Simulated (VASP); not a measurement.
# HfSiO4 (I-4m2) in VASP: settings compared

HfSiO4 is run at these levels: PBEsol, r2SCAN, PBE; tasks: single point.

Everything below comes from runs of VASP 6.6.1. Logs are shortened: lines on timing, memory, paths and dates and some standing lists are left out, and cuts for length are marked.

## (1) The cell of the first run

It takes space group I-4m2 (No. 119, tetragonal). The conventional cell has a = 3.714 Å, b = 3.714 Å, c = 9.802 Å, α = 90.00°, β = 90.00°, γ = 90.00°. Within 2.6 Å of Hf (site symmetry -4m2) lie 6 O at 1.99 to 2.16 Å. Within 2.3 Å of Si (site symmetry -4m2) lie 6 O at 1.74 to 1.88 Å. Within 2.4 Å of O (site symmetry 2mm) lie 1 Si at 1.74 Å and 2 Hf at 1.99 Å and 2 O at 2.36 Å. Within 2.5 Å of O (site symmetry 2mm) lie 2 Si at 1.88 Å and 1 Hf at 2.16 Å and 2 O at 2.36 Å.

## (2) Single point, PBEsol

File INCAR:

```
PREC = Accurate
ENCUT = 520
EDIFF = 1E-6
ISMEAR = -1
SIGMA = 0.02
LREAL = False
LASPH = True
NELM = 60
ALGO = Normal
ISIF = 2
LWAVE = False
LCHARG = False
GGA = PS
NBANDS = 28
```

File KPOINTS:

```
regular mesh
0
Gamma
  8 8 8
```

File POSCAR:

```
HfSiO4
1.0
   -1.8571060408      1.8571060408      4.9009016298
    1.8571060408     -1.8571060408      4.9009016298
    1.8571060408      1.8571060408     -4.9009016298
Hf Si O
1 1 4
Direct
    0.0000000000      0.0000000000      0.0000000000
    0.7500000000      0.2500000000      0.5000000000
    0.9278470786      0.4278470786      0.5000000000
    0.2205019589      0.2205019589      0.0000000000
    0.5721529214      0.0721529214      0.5000000000
    0.7794980411      0.7794980411      0.0000000000
```

Potentials or basis: VASP PAW PBE potentials, release 64 (Hf_pv, Si, O).

Started as:

```console
cat potpaw_PBE.64/Hf_pv/POTCAR potpaw_PBE.64/Si/POTCAR potpaw_PBE.64/O/POTCAR > POTCAR
mpirun -np 1 vasp_std > vasp.out
```

OUTCAR:

```text
PREC = Accurate
   ENCUT = 520
   EDIFF = 1E-6
   ISMEAR = -1
   LREAL = False
   LASPH = True
   NELM = 60
   ISIF = 2
   GGA = PS

 ion  position               nearest neighbor table
   1  0.000  0.000  0.000-   5 1.99   3 1.99   5 1.99   3 1.99   4 2.16   6 2.16   2 3.07   2 3.07
                             2 3.07   2 3.07
   2  0.750  0.250  0.500-   3 1.74   5 1.74   4 1.88   6 1.88   6 1.88   4 1.88   1 3.07   1 3.07
                             1 3.07   1 3.07
   3  0.928  0.428  0.500-   2 1.74   1 1.99   1 1.99
   4  0.221  0.221  0.000-   2 1.88   2 1.88   1 2.16
   5  0.572  0.072  0.500-   2 1.74   1 1.99   1 1.99
   6  0.779  0.779  0.000-   2 1.88   2 1.88   1 2.16

  LATTYP: Found a body centered tetragonal cell.
 ALAT       =     3.7142120816
 C/A-ratio  =     2.6389993474

  Lattice vectors:

 A1 = (  -1.8571060408,   1.8571060408,   4.9009016298)
 A2 = (   1.8571060408,  -1.8571060408,   4.9009016298)
 A3 = (   1.8571060408,   1.8571060408,  -4.9009016298)

Analysis of symmetry for initial positions (statically):
=====================================================================
 Subroutine PRICEL returns:
 Original cell was already a primitive cell.

 Routine SETGRP: Setting up the symmetry group for a
 body centered tetragonal supercell.

 Subroutine GETGRP returns: Found  8 space group operations
 (whereof  8 operations were pure point group operations)
 out of a pool of 16 trial point group operations.

The static configuration has the point symmetry D_2d.

Analysis of symmetry for dynamics (positions and initial velocities):
=====================================================================
 Subroutine PRICEL returns:
 Original cell was already a primitive cell.

 Routine SETGRP: Setting up the symmetry group for a
 body centered tetragonal supercell.

 Subroutine GETGRP returns: Found  8 space group operations
 (whereof  8 operations were pure point group operations)
 out of a pool of 16 trial point group operations.

The dynamic configuration has the point symmetry D_2d.

 Subroutine INISYM returns: Found  8 space group operations
 (whereof  8 operations are pure point group operations),
 and found     1 'primitive' translations

----------------------------------------------------------------------------------------

                                     Primitive cell

  volume of cell :      67.6098

  direct lattice vectors                    reciprocal lattice vectors
    -1.857106041  1.857106041  4.900901630     0.000000000  0.269236107  0.102022044
     1.857106041 -1.857106041  4.900901630     0.269236107  0.000000000  0.102022044
     1.857106041  1.857106041 -4.900901630     0.269236107  0.269236107  0.000000000

  length of vectors
     5.560262807  5.560262807  5.560262807     0.287917659  0.287917659  0.380757353

  position of ions in fractional coordinates (direct lattice)
     0.000000000  0.000000000  0.000000000
     0.750000000  0.250000000  0.500000000
     0.927847079  0.427847079  0.500000000
     0.220501959  0.220501959  0.000000000
     0.572152921  0.072152921  0.500000000
     0.779498041  0.779498041  0.000000000

  ion indices of the primitive-cell ions
   primitive index   ion index
                 1           1
                 2           2
                 3           3
                 4           4
                 5           5
                 6           6

----------------------------------------------------------------------------------------

 KPOINTS: regular mesh

Automatic generation of k-mesh.
 Grid dimensions read from file:
 generate k-points for:    8    8    8

 Generating k-lattice:

  Cartesian coordinates                     Fractional coordinates (reciprocal lattice)
     0.000000000  0.033654513  0.012752755     0.125000000  0.000000000  0.000000000
     0.033654513  0.000000000  0.012752755     0.000000000  0.125000000  0.000000000
     0.033654513  0.033654513  0.000000000     0.000000000  0.000000000  0.125000000

  Length of vectors
     0.035989707  0.035989707  0.047594669

  Shift w.r.t. Gamma in fractional coordinates (k-lattice)
     0.000000000  0.000000000  0.000000000

 Subroutine IBZKPT returns following result:
 ===========================================

 Found     59 irreducible k-points:

 Following reciprocal coordinates:
            Coordinates               Weight
  0.000000  0.000000  0.000000      1.000000
  0.125000  0.000000 -0.000000      8.000000
  0.250000  0.000000 -0.000000      8.000000
  0.375000  0.000000 -0.000000      8.000000
  0.500000  0.000000 -0.000000      4.000000
  0.125000  0.125000 -0.000000      8.000000
[... 16 lines left out ...]
  0.250000  0.125000  0.125000     16.000000
  0.375000  0.125000  0.125000      8.000000
 [... further k-points ...]
   k-points           NKPTS =     59   k-points in BZ     NKDIM =     59   number of bands    NBANDS=     28
   number of dos      NEDOS =    301   number of ions     NIONS =      6
   total plane-waves  NPLWV =  74088
   dimension x,y,z NGX =    42 NGY =   42 NGZ =   42
   dimension x,y,z NGXF=    84 NGYF=   84 NGZF=   84
   ions per type =               1   1   4
   NGX,Y,Z   is equivalent  to a cutoff of  12.56, 12.56, 12.56 a.u.
   NGXF,Y,Z  is equivalent  to a cutoff of  25.12, 25.12, 25.12 a.u.
 SYSTEM =  unknown system
   PREC   = accura    normal or accurate (medium, high low for compatibility)
   ISTART =      0    job   : 0-new  1-cont  2-samecut
   ICHARG =      2    charge: 1-file 2-atom 10-const
   ISPIN  =      1    spin polarized calculation?
   LNONCOLLINEAR =      F non collinear calculations
   LSORBIT =      F    spin-orbit coupling
   LASPH  =      T    aspherical Exc in radial PAW
   ENCUT  =  520.0 eV  38.22 Ry    6.18 a.u.  10.34 10.34 10.34*2*pi/ulx,y,z
   NELM   =     60;   NELMIN=  2; NELMDL= -5     # of ELM steps
   EDIFF  = 0.1E-05   stopping-criterion for ELM
   LREAL  =      F    real-space projection
   EDIFFG = 0.1E-04   stopping-criterion for IOM
   NSW    =      0    number of steps for IOM
   IBRION =     -1    ionic relax: 0-MD 1-quasi-New 2-CG
   NFREE  =      0    steps in history (QN), initial steepest desc. (CG)
   ISIF   =      2    stress and relaxation
   ISYM   =      2    0-nonsym 1-usesym 2-fastsym
   POTIM  = 0.5000    time-step for ionic-motion
   TEBEG  =    0.0;   TEEND  =   0.0 temperature during run
   PSTRESS=    0.0 pullay stress
   NELECT =      38.0000    total number of electrons
   NUPDOWN=      -1.0000    fix difference up-down
   EMIN   =  10.00;   EMAX   =-10.00  energy-range for DOS
   EFERMI =   0.00;   METHOD = LEGACY
   ISMEAR =    -1;   SIGMA  =   0.02  broadening in eV -4-tet -1-fermi 0-gaus
   EFERMI_NEDOS =   21; number of points for ismear=-14 and -15
   IALGO  =     38    algorithm
   IMIX   =      4    mixing-type and parameters
     AMIX     =   0.40;   BMIX     =  1.00
     AMIX_MAG =   1.60;   BMIX_MAG =  1.00
  volume/ion in A,a.u.               =      11.27        76.04
  Fermi-wavevector in a.u.,A,eV,Ry     =   1.351034  2.553084 24.834612  1.825293
  Thomas-Fermi vector in A             =   2.478489
   LORBIT       =      0    0 simple, 1 ext, 2 COOP (PROOUT), +10 PAW based schemes
   GGA     = PS    functional components
   LHFCALC =     F    Hartree Fock is set to
   AEXX    =    0.0000 exact exchange contribution
   IVDW    =     0    specifies the selected vdW correction
   LEPSILON=     F    determine dielectric tensor
   LRPA    =     F    only Hartree local field effects (RPA)
 non-spin polarized calculation
  energy-cutoff  :      520.00
  volume of cell :       67.61
 maximum number of plane-waves:      1832
 NGX is ok and might be reduce to    42
   NGX = 21   NGY = 21   NGZ = 21

 number of electron      38.0000006 magnetization

 Free energy of the ion-electron system (eV)
  ---------------------------------------------------
  ext. energy  EPLUGINS =         0.00000000
  ---------------------------------------------------
  free energy    TOTEN  =       -55.16143463 eV

  energy without entropy =      -55.16143463  energy(sigma->0) =      -55.16143463

 E-fermi :   4.1368     XC(G=0): -10.9573

 val. band max:        3.5998353512   @ k =   0.5000   0.5000  -0.0000
 cond. band min:       7.5735035534   @ k =   0.2500   0.2500   0.2500
 fundamental gap:      3.9736682022
 Fermi energy:         4.1367803783

 k-point     1 :       0.0000    0.0000    0.0000
  band No.  band energies     occupation
      1     -26.0786      2.00000
      2     -26.0786      2.00000
      3     -26.0300      2.00000
      4     -16.3862      2.00000
      5     -15.0257      2.00000
      6     -13.6042      2.00000
[... 20 lines left out ...]
     27      15.4263      0.00000
     28      16.2052      0.00000

 k-point     2 :       0.1250    0.0000   -0.0000
  band No.  band energies     occupation
      1     -26.1368      2.00000
      2     -26.0770      2.00000
      3     -26.0168      2.00000
      4     -16.2771      2.00000
      5     -14.9868      2.00000
      6     -13.5639      2.00000
[... 20 lines left out ...]
     27      15.5627      0.00000
     28      15.7673      0.00000

 k-point     3 :       0.2500    0.0000   -0.0000
  band No.  band energies     occupation
      1     -26.2537      2.00000
      2     -26.0731      2.00000
      3     -26.0054      2.00000
      4     -16.0114      2.00000
      5     -14.8735      2.00000
      6     -13.4711      2.00000
[... 20 lines left out ...]
     27      14.9877      0.00000
     28      15.4001      0.00000

 k-point     4 :       0.3750    0.0000   -0.0000
  band No.  band energies     occupation
      1     -26.3623      2.00000
      2     -26.0692      2.00000
      3     -25.9982      2.00000
      4     -15.7485      2.00000
      5     -14.6987      2.00000
      6     -13.4150      2.00000
[... 578 lines left out ...]
     27      14.4979      0.00000
     28      15.1208      0.00000

 k-point    23 :       0.2500    0.1250    0.1250
  band No.  band energies     occupation
      1     -26.3556      2.00000
      2     -26.2427      2.00000
      3     -25.9707      2.00000
      4     -15.3195      2.00000
      5     -14.5872      2.00000
      6     -13.3937      2.00000
[... 20 lines left out ...]
     27      14.0718      0.00000
     28      14.8201      0.00000

 k-point    24 :       0.3750    0.1250    0.1250
  band No.  band energies     occupation
      1     -26.3990      2.00000
      2     -26.2409      2.00000
      3     -25.9677      2.00000
      4     -15.1916      2.00000
      5     -14.4907      2.00000
      6     -13.4449      2.00000
[... 20 lines left out ...]
     27      14.0245      0.00000
     28      14.3635      0.00000

 [... further k-points ...]

------------------------ aborting loop because EDIFF is reached ----------------------------------------

  FORCE on cell =-STRESS in cart. coord.  units (eV):
  Direction    XX          YY          ZZ          XY          YZ          ZX
  --------------------------------------------------------------------------------------
  -------------------------------------------------------------------------------------
  Total       -0.4326957     -0.4326957     -0.5054719      0.0000000      0.0000000      0.0000000
  in kB      -10.2537760    -10.2537760    -11.9783830      0.0000000      0.0000000      0.0000000
  external PRESSURE =     -10.8286450 kB  Pullay stress =       0.0000000 kB

 VOLUME and BASIS-vectors are now :
 -----------------------------------------------------------------------------
  energy-cutoff  :      520.00
  volume of cell :       67.61
      direct lattice vectors                 reciprocal lattice vectors
    -1.857106041  1.857106041  4.900901630     0.000000000  0.269236107  0.102022044
     1.857106041 -1.857106041  4.900901630     0.269236107  0.000000000  0.102022044
     1.857106041  1.857106041 -4.900901630     0.269236107  0.269236107  0.000000000

 POSITION                                       TOTAL-FORCE (eV/Angst)
 -----------------------------------------------------------------------------------
      0.00000      0.00000      0.00000        -0.000000     -0.000000     -0.000000
     -0.00000      1.85711      2.45045        -0.000000     -0.000000     -0.000000
      0.00000      1.85711      4.19367        -0.000000     -0.000000      0.158658
      0.00000      0.00000      2.16132         0.000000      0.000000     -0.108961
      0.00000      1.85711      0.70723         0.000000      0.000000     -0.158658
      0.00000      0.00000      7.64049         0.000000      0.000000      0.108961
 -----------------------------------------------------------------------------------
    total drift:                               -0.000000      0.000000      0.000000

  FREE ENERGIE OF THE ION-ELECTRON SYSTEM (eV)
  ---------------------------------------------------
  free  energy   TOTEN  =       -55.1614346320 eV

  energy  without entropy=      -55.1614346320  energy(sigma->0) =      -55.16143463
```

It took 72 s on 1 thread of Intel Xeon 6975P-C (Granite Rapids), shared host; peak memory 0.32 GiB.

What came out:

| Item | Value |
| --- | --- |
| Free energy | -55.1614 eV |
| Pressure | -1.1 GPa |
| Largest force | 0.159 eV/Å |
| Band gap on the k mesh | 3.97 eV (least direct gap 3.98 eV) |

Forces on the atoms (eV/Å):
```
Hf   0.000  0.000  0.000
Si   0.000  0.000  0.000
O    0.000  0.000  0.159
O    0.000  0.000 -0.109
O    0.000  0.000 -0.159
O    0.000  0.000  0.109
```

Caveat: the PAW data sets were made with another functional, which shifts forces and pressure a little; spin-orbit coupling is left out, which moves the levels of the heavy elements.

## (3) Single point, r2SCAN

This run uses another cell than the first one, of 11.24 Å³/atom.

File POSCAR:

```
HfSiO4
1.0
   -1.8587807214      1.8587807214      4.8804778907
    1.8587807214     -1.8587807214      4.8804778907
    1.8587807214      1.8587807214     -4.8804778907
Hf Si O
1 1 4
Direct
    0.0000000000      0.0000000000      0.0000000000
    0.7500000000      0.2500000000      0.5000000000
    0.9277387009      0.4277387009      0.5000000000
    0.2217177475      0.2217177475      0.0000000000
    0.5722612991      0.0722612991      0.5000000000
    0.7782822525      0.7782822525      0.0000000000
```

File INCAR.step1:

```
PREC = Accurate ; ENCUT = 520
ISMEAR = -1 ; SIGMA = 0.02
LREAL = F ; LASPH = T
NELM = 100 ; NBANDS = 28
GGA = PE ; ALGO = Normal
EDIFF = 1E-4 ; LWAVE = T
LCHARG = F
```

File INCAR.step2:

```
PREC = Accurate ; ENCUT = 520
EDIFF = 1E-6 ; ISMEAR = -1
SIGMA = 0.02 ; LREAL = F
LASPH = T ; NELM = 100
ALGO = Normal ; ISIF = 2
LWAVE = F ; LCHARG = F
METAGGA = R2SCAN ; LMIXTAU = T
NBANDS = 28 ; ISTART = 1
```

KPOINTS is that of step 2.

Potentials or basis: VASP PAW PBE potentials, release 64 (Hf_pv, Si, O).

Started as:

```console
cat potpaw_PBE.64/Hf_pv/POTCAR potpaw_PBE.64/Si/POTCAR potpaw_PBE.64/O/POTCAR > POTCAR
cp INCAR.step1 INCAR
mpirun -np 1 vasp_std > vasp.out
cp INCAR.step2 INCAR
mpirun -np 1 vasp_std > vasp.out
```

Run time: 5.4 min. Hardware: 1 thread of Intel Xeon 6975P-C (Granite Rapids), shared host; peak memory 0.34 GiB.

Results (log left out):

- Free energy: -96.9206 eV
- Pressure: -1.5 GPa
- Largest force: 0.171 eV/Å
- Band gap on the k mesh: 4.41 eV (least direct gap 4.41 eV)

Forces on the atoms (eV/Å):
```
Hf   0.000  0.000  0.000
Si   0.000  0.000  0.000
O    0.000  0.000  0.171
O    0.000  0.000 -0.133
O    0.000  0.000 -0.171
O    0.000  0.000  0.133
```

Stress tensor (GPa, compression positive):
```
-1.36  0.00  0.00
 0.00 -1.36  0.00
 0.00  0.00 -1.63
```

Levels at points of the mesh, in eV from the valence-band top:
```tsv
k point	band 17	band 18	band 19	band 20	band 21	band 22
(0.00, 0.00, 0.00)	-1.37	-0.60	-0.60	4.52	5.06	7.62
(0.50, 0.00, 0.00)	-1.54	-1.45	-1.11	4.96	5.78	7.54
(0.50, 0.50, 0.00)	-2.10	-1.13	0.00	4.61	4.72	7.13
(0.50, 0.50, 0.50)	-1.66	-0.45	-0.45	4.57	5.67	6.66
```

Caveat: the PAW data sets were made with another functional, which shifts forces and pressure a little; spin-orbit coupling is left out, which moves the levels of the heavy elements. A k mesh can miss the band edges.

## (4) Single point, PBE

This run uses another cell than the first one, of 11.24 Å³/atom.

File INCAR:

```
PREC = Accurate ; ENCUT = 520
EDIFF = 1E-7 ; ISMEAR = -1
SIGMA = 0.02 ; LREAL = False
LASPH = True ; NELM = 80
ALGO = Normal ; ISIF = 2
LWAVE = False ; LCHARG = True
GGA = PE ; LELF = True
LVHAR = True ; NBANDS = 28
```

File KPOINTS:

```
Automatic mesh
0
Gamma
  10 10 10
```

POSCAR is that of step 3.

Started as:

```console
cat potpaw_PBE.64/Hf_pv/POTCAR potpaw_PBE.64/Si/POTCAR potpaw_PBE.64/O/POTCAR > POTCAR
mpirun -np 1 vasp_std > vasp.out
```

It took 2.9 min on 1 thread of Intel Xeon 6975P-C (Granite Rapids), shared host; peak memory 0.38 GiB.

The run converged. Its results:

```
Free energy            : -52.6547 eV
Pressure               : 4.7 GPa
Largest force          : 0.274 eV/Å
Band gap on the k mesh : 3.98 eV (least direct gap 3.99 eV)
```

Forces on the atoms (eV/Å):
```
Hf   0.000  0.000  0.000
Si   0.000  0.000  0.000
O    0.000  0.000  0.274
O    0.000  0.000 -0.086
O    0.000  0.000 -0.274
O    0.000  0.000  0.086
```

Stress tensor (GPa, compression positive):
```
4.44 0.00 0.00
0.00 4.44 0.00
0.00 0.00 5.28
```

Levels at points of the mesh, in eV from the valence-band top:
```tsv
k point	band 15	band 16	band 17	band 18	band 19	band 20	band 21	band 22	band 23	band 24
(0.00, 0.00, 0.00)	-2.48	-2.48	-1.31	-0.56	-0.56	4.01	4.43	6.94	7.53	7.53
(0.50, 0.00, 0.00)	-2.61	-2.26	-1.48	-1.40	-1.06	4.48	5.26	6.94	7.04	7.76
(0.50, 0.50, 0.00)	-2.81	-2.50	-2.03	-1.07	0.00	4.18	4.25	6.55	7.75	7.77
(0.50, 0.50, 0.50)	-2.25	-2.25	-1.59	-0.41	-0.41	4.06	4.99	6.16	7.32	7.49
```

Caveat: the cell stands under pressure; spin-orbit coupling is left out, which moves the levels of the heavy elements.

(Part 1 of 3 ends here.)
